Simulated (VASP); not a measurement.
# SiGe2 (Cmcm) in VASP: notebook

Runs on SiGe2. Level: PBE. Tasks: single point.

All numbers are computed with VASP 6.6.1; they aren't measurements. Logs are shortened: lines on timing, memory, paths and dates and some standing lists are left out, and cuts for length are marked.

## 1. The cell of the first run

Symmetry: Cmcm, No. 63, orthorhombic system. The conventional cell has a = 2.995 Å, b = 15.564 Å, c = 4.613 Å, α = 90.00°, β = 90.00°, γ = 90.00°. Si (site symmetry m2m) has 8 Ge at 2.88 to 3.00 Å and 4 Si at 2.88 to 3.00 Å within 3.8 Å. Ge (site symmetry m2m) has 6 Si at 2.88 to 3.00 Å and 6 Ge at 2.88 to 3.00 Å within 3.8 Å. Ge (site symmetry m2m) has 10 Ge at 2.88 to 3.00 Å and 2 Si at 3.00 Å within 3.8 Å.

## 2. Single point, PBE

INCAR reads:

```
ALGO     = Normal         # electronic algorithm
EDIFF    = 1E-6           # SCF threshold, eV
ENCUT    = 520            # plane-wave cutoff, eV
GGA      = PE             # functional
ISIF     = 2              # what is computed and relaxed
ISMEAR   = 0              # smearing method
LASPH    = T              # aspherical terms in the spheres
LCHARG   = T              # write CHGCAR
LELF     = T              # ELF
LREAL    = F              # projectors in reciprocal space
LVHAR    = T            
LWAVE    = F              # write WAVECAR
NBANDS   = 41             # bands
NELM     = 80             # most SCF steps
PREC     = Accurate       # precision mode
SIGMA    = 0.1            # smearing width, eV
```

KPOINTS reads:

```
k-points
0
Gamma
  6 6 4
```

POSCAR reads:

```
SiGe2
1.0
    1.4976421000     -7.7819766100      0.0000000000
    1.4976421000      7.7819766100      0.0000000000
    0.0000000000      0.0000000000      4.6131746200
Si Ge
2 4
Direct
    0.0555555600      0.9444444400      0.7500000000
    0.9444444400      0.0555555600      0.2500000000
    0.3888888900      0.6111111100      0.7500000000
    0.7222222200      0.2777777800      0.7500000000
    0.6111111100      0.3888888900      0.2500000000
    0.2777777800      0.7222222200      0.2500000000
```

Potentials or basis: VASP PAW PBE potentials, release 64 (Si, Ge_d).

Started as:

```bash
cat potpaw_PBE.64/Si/POTCAR potpaw_PBE.64/Ge_d/POTCAR > POTCAR
mpirun -np 1 vasp_std > vasp.out
```

OUTCAR:

```text
EDIFF = 1E-6
   ENCUT = 520
   GGA = PE
   ISIF = 2
   ISMEAR = 0
   LASPH = T
   LREAL = F
   NELM = 80
   PREC = Accurate

 ion  position               nearest neighbor table
   1  0.056  0.944  0.750-   5 2.88   5 2.88   5 2.88   5 2.88   2 2.88   2 2.88   4 3.00   4 3.00
                             3 3.00   3 3.00
   2  0.944  0.056  0.250-   3 2.88   3 2.88   3 2.88   3 2.88   1 2.88   1 2.88   6 3.00   6 3.00
                             5 3.00   5 3.00
   3  0.389  0.611  0.750-   2 2.88   2 2.88   2 2.88   2 2.88   6 2.88   6 2.88   1 3.00   1 3.00

   4  0.722  0.278  0.750-   5 2.88   5 2.88   6 2.88   6 2.88   6 2.88   6 2.88   1 3.00   1 3.00

   5  0.611  0.389  0.250-   1 2.88   1 2.88   1 2.88   1 2.88   4 2.88   4 2.88   2 3.00   2 3.00

   6  0.278  0.722  0.250-   3 2.88   3 2.88   4 2.88   4 2.88   4 2.88   4 2.88   2 3.00   2 3.00

  LATTYP: Found a base centered orthorhombic cell.
 ALAT       =     2.9952842000
 B/A-ratio  =     5.1961524118
 C/A-ratio  =     1.5401458800

  Lattice vectors:

 A1 = (   1.4976421000,  -7.7819766100,   0.0000000000)
 A2 = (   1.4976421000,   7.7819766100,   0.0000000000)
 A3 = (   0.0000000000,   0.0000000000,   4.6131746200)

Analysis of symmetry for initial positions (statically):
=====================================================================
 Subroutine PRICEL returns:
 Original cell was already a primitive cell.

 Routine SETGRP: Setting up the symmetry group for a
 base centered orthorhombic supercell.

 Subroutine GETGRP returns: Found  8 space group operations
 (whereof  4 operations were pure point group operations)
 out of a pool of  8 trial point group operations.

The static configuration has the point symmetry C_2h.
 The point group associated with its full space group is D_2h.

Analysis of symmetry for dynamics (positions and initial velocities):
=====================================================================
 Subroutine PRICEL returns:
 Original cell was already a primitive cell.

 Routine SETGRP: Setting up the symmetry group for a
 base centered orthorhombic supercell.

 Subroutine GETGRP returns: Found  8 space group operations
 (whereof  4 operations were pure point group operations)
 out of a pool of  8 trial point group operations.

The dynamic configuration has the point symmetry C_2h.
 The point group associated with its full space group is D_2h.

 Subroutine INISYM returns: Found  8 space group operations
 (whereof  4 operations are pure point group operations),
 and found     1 'primitive' translations

----------------------------------------------------------------------------------------

                                     Primitive cell

  volume of cell :     107.5296

  direct lattice vectors                    reciprocal lattice vectors
     1.497642100 -7.781976610  0.000000000     0.333858136 -0.064251028  0.000000000
     1.497642100  7.781976610  0.000000000     0.333858136  0.064251028  0.000000000
     0.000000000  0.000000000  4.613174620     0.000000000  0.000000000  0.216770463

  length of vectors
     7.924777083  7.924777083  4.613174620     0.339984484  0.339984484  0.216770463

  position of ions in fractional coordinates (direct lattice)
     0.055555560  0.944444440  0.750000000
     0.944444440  0.055555560  0.250000000
     0.388888890  0.611111110  0.750000000
     0.722222220  0.277777780  0.750000000
     0.611111110  0.388888890  0.250000000
     0.277777780  0.722222220  0.250000000

  ion indices of the primitive-cell ions
   primitive index   ion index
                 1           1
                 2           2
                 3           3
                 4           4
                 5           5
                 6           6

----------------------------------------------------------------------------------------

 KPOINTS: k-points

Automatic generation of k-mesh.
 Grid dimensions read from file:
 generate k-points for:    6    6    4

 Generating k-lattice:

  Cartesian coordinates                     Fractional coordinates (reciprocal lattice)
     0.055643023 -0.010708505  0.000000000     0.166666667  0.000000000  0.000000000
     0.055643023  0.010708505  0.000000000     0.000000000  0.166666667  0.000000000
     0.000000000  0.000000000  0.054192616     0.000000000  0.000000000  0.250000000

  Length of vectors
     0.056664081  0.056664081  0.054192616

  Shift w.r.t. Gamma in fractional coordinates (k-lattice)
     0.000000000  0.000000000  0.000000000

 Subroutine IBZKPT returns following result:
 ===========================================

 Found     39 irreducible k-points:

 Following reciprocal coordinates:
            Coordinates               Weight
  0.000000  0.000000  0.000000      1.000000
  0.166667  0.000000  0.000000      4.000000
  0.333333  0.000000  0.000000      4.000000
  0.500000  0.000000  0.000000      2.000000
  0.166667  0.166667  0.000000      2.000000
  0.333333  0.166667  0.000000      4.000000
[... 16 lines left out ...]
  0.333333  0.333333  0.250000      4.000000
  0.500000  0.333333  0.250000      8.000000
 [... further k-points ...]
   k-points           NKPTS =     39   k-points in BZ     NKDIM =     39   number of bands    NBANDS=     41
   number of dos      NEDOS =    301   number of ions     NIONS =      6
   total plane-waves  NPLWV = 129600
   dimension x,y,z NGX =    60 NGY =   60 NGZ =   36
   dimension x,y,z NGXF=   120 NGYF=  120 NGZF=   72
   ions per type =               2   4
   NGX,Y,Z   is equivalent  to a cutoff of  12.59, 12.59, 12.97 a.u.
   NGXF,Y,Z  is equivalent  to a cutoff of  25.17, 25.17, 25.95 a.u.
 SYSTEM =  unknown system
   PREC   = accura    normal or accurate (medium, high low for compatibility)
   ISTART =      0    job   : 0-new  1-cont  2-samecut
   ICHARG =      2    charge: 1-file 2-atom 10-const
   ISPIN  =      1    spin polarized calculation?
   LNONCOLLINEAR =      F non collinear calculations
   LSORBIT =      F    spin-orbit coupling
   LASPH  =      T    aspherical Exc in radial PAW
   ENCUT  =  520.0 eV  38.22 Ry    6.18 a.u.  14.73 14.73  8.58*2*pi/ulx,y,z
   NELM   =     80;   NELMIN=  2; NELMDL= -5     # of ELM steps
   EDIFF  = 0.1E-05   stopping-criterion for ELM
   LREAL  =      F    real-space projection
   EDIFFG = 0.1E-04   stopping-criterion for IOM
   NSW    =      0    number of steps for IOM
   IBRION =     -1    ionic relax: 0-MD 1-quasi-New 2-CG
   NFREE  =      0    steps in history (QN), initial steepest desc. (CG)
   ISIF   =      2    stress and relaxation
   ISYM   =      2    0-nonsym 1-usesym 2-fastsym
   POTIM  = 0.5000    time-step for ionic-motion
   TEBEG  =    0.0;   TEEND  =   0.0 temperature during run
   PSTRESS=    0.0 pullay stress
   NELECT =      64.0000    total number of electrons
   NUPDOWN=      -1.0000    fix difference up-down
   EMIN   =  10.00;   EMAX   =-10.00  energy-range for DOS
   EFERMI =   0.00;   METHOD = LEGACY
   ISMEAR =     0;   SIGMA  =   0.10  broadening in eV -4-tet -1-fermi 0-gaus
   EFERMI_NEDOS =   21; number of points for ismear=-14 and -15
   IALGO  =     38    algorithm
   IMIX   =      4    mixing-type and parameters
     AMIX     =   0.40;   BMIX     =  1.00
     AMIX_MAG =   1.60;   BMIX_MAG =  1.00
  volume/ion in A,a.u.               =      17.92       120.94
  Fermi-wavevector in a.u.,A,eV,Ry     =   1.377079  2.602302 25.801363  1.896347
  Thomas-Fermi vector in A             =   2.502265
   LORBIT       =      0    0 simple, 1 ext, 2 COOP (PROOUT), +10 PAW based schemes
   GGA     = PE    functional components
   LHFCALC =     F    Hartree Fock is set to
   AEXX    =    0.0000 exact exchange contribution
   IVDW    =     0    specifies the selected vdW correction
   LEPSILON=     F    determine dielectric tensor
   LRPA    =     F    only Hartree local field effects (RPA)
 non-spin polarized calculation
 Gauss-broadening in eV      SIGMA  =   0.10
  energy-cutoff  :      520.00
  volume of cell :      107.53
 maximum number of plane-waves:      2917
   NGX = 29   NGY = 29   NGZ = 17

 number of electron      63.9999997 magnetization

 Free energy of the ion-electron system (eV)
  ---------------------------------------------------
  ext. energy  EPLUGINS =         0.00000000
  ---------------------------------------------------
  free energy    TOTEN  =       -26.11853669 eV

  energy without entropy =      -26.10467144  energy(sigma->0) =      -26.11160407

 E-fermi :   7.4425     XC(G=0): -11.1551

 val. band max:        7.4369789099   @ k =   0.3333   0.3333   0.2500
 cond. band min:       7.5032314591   @ k =   0.1667   0.0000   0.2500
 fundamental gap:      0.0662525492
 Fermi energy:         7.4424724723

 k-point     1 :       0.0000    0.0000    0.0000
  band No.  band energies     occupation
      1     -17.4185      2.00000
      2     -17.3779      2.00000
      3     -17.3753      2.00000
      4     -17.3705      2.00000
      5     -17.3590      2.00000
      6     -17.3550      2.00000
[... 33 lines left out ...]
     40      13.6214      0.00000
     41      14.2050      0.00000

 k-point     2 :       0.1667    0.0000    0.0000
  band No.  band energies     occupation
      1     -17.3952      2.00000
      2     -17.3951      2.00000
      3     -17.3720      2.00000
      4     -17.3637      2.00000
      5     -17.3601      2.00000
      6     -17.3587      2.00000
[... 33 lines left out ...]
     40      12.1614      0.00000
     41      12.5174      0.00000

 k-point     3 :       0.3333    0.0000    0.0000
  band No.  band energies     occupation
      1     -17.4061      2.00000
      2     -17.3909      2.00000
      3     -17.3867      2.00000
      4     -17.3780      2.00000
      5     -17.3476      2.00000
      6     -17.3438      2.00000
[... 875 lines left out ...]
      2     -17.3939      2.00000
      3     -17.3861      2.00000
      4     -17.3625      2.00000
      5     -17.3591      2.00000
      6     -17.3491      2.00000
[... 33 lines left out ...]
     40      11.5194      0.00000
     41      13.1185      0.00000

 k-point    24 :       0.5000    0.3333    0.2500
  band No.  band energies     occupation
      1     -17.3916      2.00000
      2     -17.3882      2.00000
      3     -17.3768      2.00000
      4     -17.3735      2.00000
      5     -17.3569      2.00000
      6     -17.3539      2.00000
[... 33 lines left out ...]
     40      12.0351      0.00000
     41      12.8266      0.00000

 [... further k-points ...]

------------------------ aborting loop because EDIFF is reached ----------------------------------------

  FORCE on cell =-STRESS in cart. coord.  units (eV):
  Direction    XX          YY          ZZ          XY          YZ          ZX
  --------------------------------------------------------------------------------------
  -------------------------------------------------------------------------------------
  Total       -0.7540233     -1.7687866      2.5117089      0.0000000      0.0000000      0.0000000
  in kB      -11.2348552    -26.3547058     37.4241583      0.0000000      0.0000000      0.0000000
  external PRESSURE =      -0.0551342 kB  Pullay stress =       0.0000000 kB

 VOLUME and BASIS-vectors are now :
 -----------------------------------------------------------------------------
  energy-cutoff  :      520.00
  volume of cell :      107.53
      direct lattice vectors                 reciprocal lattice vectors
     1.497642100 -7.781976610  0.000000000     0.333858136 -0.064251028  0.000000000
     1.497642100  7.781976610  0.000000000     0.333858136  0.064251028  0.000000000
     0.000000000  0.000000000  4.613174620     0.000000000  0.000000000  0.216770463

 POSITION                                       TOTAL-FORCE (eV/Angst)
 -----------------------------------------------------------------------------------
      1.49764      6.91731      3.45988         0.000000      0.270727     -0.000000
      1.49764     -6.91731      1.15329         0.000000     -0.270727     -0.000000
      1.49764      1.72933      3.45988         0.000000     -0.556667     -0.000000
      1.49764     -3.45866      3.45988         0.000000      0.203441      0.000000
      1.49764     -1.72933      1.15329         0.000000      0.556667     -0.000000
      1.49764      3.45866      1.15329         0.000000     -0.203441      0.000000
 -----------------------------------------------------------------------------------
    total drift:                               -0.000000     -0.000000     -0.000000

  FREE ENERGIE OF THE ION-ELECTRON SYSTEM (eV)
  ---------------------------------------------------
  free  energy   TOTEN  =       -26.1185366941 eV

  energy  without entropy=      -26.1046714436  energy(sigma->0) =      -26.11160407
```

It took 2 min on 1 thread of Intel Xeon 6975P-C (Granite Rapids), shared host; peak memory 0.41 GiB.

Results:

```
Free energy            : -26.1185 eV
Pressure               : 0.0 GPa
Largest force          : 0.557 eV/Å
Band gap on the k mesh : zero (bands 32 and 33 overlap by 4.10 eV)
```

Forces in eV/Å, atoms in the order of the input:
```
Si   0.000  0.271  0.000
Si   0.000 -0.271  0.000
Ge   0.000 -0.557  0.000
Ge   0.000  0.203  0.000
Ge   0.000  0.557  0.000
Ge   0.000 -0.203  0.000
```

Stress tensor (GPa, compression positive):
```
-1.12  0.00  0.00
 0.00 -2.64  0.00
 0.00  0.00  3.74
```

Caveat: the stress differs along the axes, from -3 to 4 GPa.

## 3. Single point, PBE

This run uses another cell than the first one, of 18.14 Å³/atom.

INCAR reads:

```
SYSTEM = SiGe2
PREC     = Accurate       ! precision mode
ENCUT    = 520            ! plane-wave cutoff, eV
EDIFF    = 1E-7           ! SCF threshold, eV
ISMEAR   = 0              ! smearing method
SIGMA    = 0.1            ! smearing width, eV
LREAL    = .False.        ! projectors in reciprocal space
LASPH    = .True.         ! aspherical terms in the spheres
NELM     = 80             ! most SCF steps
ALGO     = Normal         ! electronic algorithm
ISIF     = 2              ! what is computed and relaxed
LWAVE    = .False.        ! write WAVECAR
LCHARG   = .True.         ! write CHGCAR
GGA      = PE             ! functional
LELF     = .True.         ! ELF
LVHAR    = .True.       
NBANDS   = 41             ! bands
```

KPOINTS reads:

```
Automatic mesh
0
Gamma
  6 6 4
  0 0 0
```

POSCAR reads:

```
SiGe2
1.0
    1.4481050161     -7.5671781519      0.0000000000
    1.4481050161      7.5671781519      0.0000000000
    0.0000000000      0.0000000000      4.9668818407
Si Ge
2 4
Direct
    0.0171369246      0.9828630754      0.7500000000
    0.9828630754      0.0171369246      0.2500000000
    0.3675012595      0.6324987405      0.7500000000
    0.6799066802      0.3200933198      0.7500000000
    0.6324987405      0.3675012595      0.2500000000
    0.3200933198      0.6799066802      0.2500000000
```

Potentials or basis: VASP PAW PBE potentials, release 64 (Si, Ge_d).

Started as:

```bash
cat potpaw_PBE.64/Si/POTCAR potpaw_PBE.64/Ge_d/POTCAR > POTCAR
mpirun -np 1 vasp_std > vasp.out
```

Run time: 2.7 min. Hardware: 1 thread of Intel Xeon 6975P-C (Granite Rapids), shared host; peak memory 0.42 GiB.

Results (log left out):

| Quantity | Value |
| --- | --- |
| Free energy | -26.7511 eV |
| Pressure | 0.1 GPa |
| Largest force | 0.013 eV/Å |
| Band gap on the k mesh | zero (bands 32 and 33 overlap by 4.59 eV) |

Forces in eV/Å, atoms in the order of the input:
```
Si   0.000 -0.007  0.000
Si   0.000  0.007  0.000
Ge   0.000  0.005  0.000
Ge   0.000 -0.013  0.000
Ge   0.000 -0.005  0.000
Ge   0.000  0.013  0.000
```

Stress tensor (GPa, compression positive):
```
-0.09  0.00  0.00
 0.00  0.08  0.00
 0.00  0.00  0.22
```

Levels at points of the mesh, in eV from the Fermi level:
| k point | band 29 | band 30 | band 31 | band 32 | band 33 | band 34 | band 35 | band 36 |
| --- | --- | --- | --- | --- | --- | --- | --- | --- |
| (0.00, 0.00, 0.00) | -3.24 | -2.76 | -2.22 | 1.67 | 2.59 | 3.34 | 4.38 | 4.51 |
| (0.50, 0.00, 0.00) | -2.88 | -2.62 | -2.33 | -2.04 | -1.71 | -0.72 | -0.21 | 0.31 |
| (0.50, 0.50, 0.00) | -2.63 | -1.86 | -1.78 | 2.01 | 2.73 | 2.80 | 3.10 | 5.39 |
| (0.00, 0.00, 0.50) | -0.98 | -0.98 | 0.40 | 0.40 | 2.83 | 2.83 | 3.26 | 3.26 |
| (0.50, 0.00, 0.50) | -3.19 | -3.19 | -2.44 | -2.44 | 0.51 | 0.51 | 1.47 | 1.47 |
| (0.50, 0.50, 0.50) | 0.39 | 0.39 | 1.37 | 1.37 | 3.82 | 3.82 | 4.41 | 4.41 |

Caveat: the k points lie up to 0.37 Å⁻¹ apart, too coarse for converged energies and pressures of a metal.

The gap in the log of VASP goes by the Fermi energy; the results here count the filled bands.